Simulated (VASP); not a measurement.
Here is a VASP 6.6.1 calculation.

File INCAR:

```
SYSTEM = HC18F
PREC = Accurate
ENCUT = 1010
EDIFF = 1E-6
ISMEAR = 0
SIGMA = 0.02
LREAL = Auto
LASPH = .TRUE.
NELM = 120
ALGO = Normal
ISIF = 2
LWAVE = .FALSE.
LCHARG = .FALSE.
GGA = PE
IVDW = 12
NBANDS = 56
GGA_COMPAT = .FALSE.
NELMDL = -8
```

Contents of KPOINTS:

```
Automatic mesh
0
G
  2 2 1
  0 0 0
```

POSCAR

```
HC18F
1.0
    7.3980000000      0.0000000000      0.0000000000
   -3.6990000000      6.4068560000      0.0000000000
    0.0000000000      0.0000000000     11.0000000000
C F H
18 1 1
Direct
   -0.0087945646     -0.0047908053      0.0806154545
    0.2116212756      0.1054401722      0.0805720000
   -0.0111488461      0.3280599720      0.0805388182
    0.2136596983      0.4403829273      0.0805887273
   -0.0092971059      0.6636069236      0.0805850909
    0.2119767015      0.7744881421      0.0807685455
    0.3222749726     -0.0051934990      0.0805870000
    0.5471958969      0.1073128536      0.0805652727
    0.3240306869      0.3302073591      0.0803459091
    0.5454631952      0.4409171987      0.0803486364
    0.3242569014      0.6617687365      0.0810714545
    0.5451025700      0.7722335261      0.0811312727
    0.6575361468     -0.0027717183      0.0807984545
    0.8787956746      0.1077349015      0.0805505455
    0.6578985451      0.3284899801      0.0804821818
    0.8783013660      0.4387879172      0.0806861818
    0.6558339462      0.6613388845      0.0807391818
    0.8806696891      0.7740214545      0.0806038182
    0.4836772589      0.7006940690      0.3742292727
    0.4731082041      0.6832185709      0.2896469091
```

Potentials or basis: VASP PAW PBE potentials, release 64 (C_h, F_h, H_h).

Command:

```sh
$ cat potpaw_PBE.64/C_h/POTCAR potpaw_PBE.64/F_h/POTCAR potpaw_PBE.64/H_h/POTCAR > POTCAR
$ mpirun -np 1 vasp_std > vasp.out
```

Task: Estimate the band gap on the k mesh.

Result: 0.21 eV.

Task: Estimate the largest force.

Result: 0.054 eV/Å.

Task: What does it give for the dispersion energy per atom?

Result: -0.085 eV.

Forces on the atoms (eV/Å):
```
C   -0.003  0.022 -0.001
C    0.006 -0.026 -0.013
C   -0.006  0.024  0.011
C    0.007 -0.025  0.003
C   -0.007  0.020  0.014
C    0.006 -0.026  0.003
C   -0.005  0.023  0.008
C    0.007 -0.024  0.006
C   -0.006  0.018  0.006
C    0.003 -0.024  0.012
C   -0.002  0.022 -0.008
C    0.005 -0.021  0.011
C   -0.005  0.023 -0.006
C    0.004 -0.024  0.011
C   -0.004  0.024  0.004
C    0.004 -0.023 -0.018
C   -0.006  0.022 -0.010
C    0.006 -0.027  0.008
F    0.004 -0.028 -0.026
H   -0.009  0.051 -0.015
```

Caveat: the k points lie up to 0.49 Å⁻¹ apart; there is no dipole correction, which matters where the two faces differ.

Time and hardware: the PBE+D3(BJ) single point behind this (20 atoms in its input) took 17 min (wall time) on one MPI rank of AMD EPYC 7R13 (Zen 3). The host was shared, so the time is rough.
